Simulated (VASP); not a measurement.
A run of VASP 6.6.1 is set up as follows.

Contents of INCAR:

```
SYSTEM = AlP
PREC = Accurate
ENCUT = 500
EDIFF = 1E-6
ISMEAR = -1
SIGMA = 0.05
LREAL = .False.
LASPH = .True.
NELM = 120
ALGO = Normal
ISIF = 2
LWAVE = .False.
LCHARG = .False.
GGA = CA
NBANDS = 11
GGA_COMPAT = .False.
```

KPOINTS

```
regular mesh
0
Gamma
  8 8 8
  0 0 0
```

The input POSCAR:

```
AlP
1.0
    0.0000000000      2.7789547475      2.7789547475
    2.7789547475      0.0000000000      2.7789547475
    2.7789547475      2.7789547475      0.0000000000
P Al
1 1
Direct
    0.7500000000      0.7500000000      0.7500000000
    0.0000000000      0.0000000000      0.0000000000
```

Potentials or basis: VASP PAW LDA potentials, release 64 (P, Al).

Launch:

```console
$ cat potpaw_LDA.64/P/POTCAR potpaw_LDA.64/Al/POTCAR > POTCAR
$ mpirun -np 1 vasp_std > vasp.out
```

What does it give for the band gap on the k mesh?

1.54 eV, indirect (least direct gap 2.67 eV).

Predict the pressure.

-5.3 GPa.

A k mesh can miss the band edges.

The LDA single point behind this (2 atoms in its input) took 10 s (wall time) on one MPI rank of Intel Xeon Platinum 8375C (Ice Lake). The host was shared, so the time is rough.
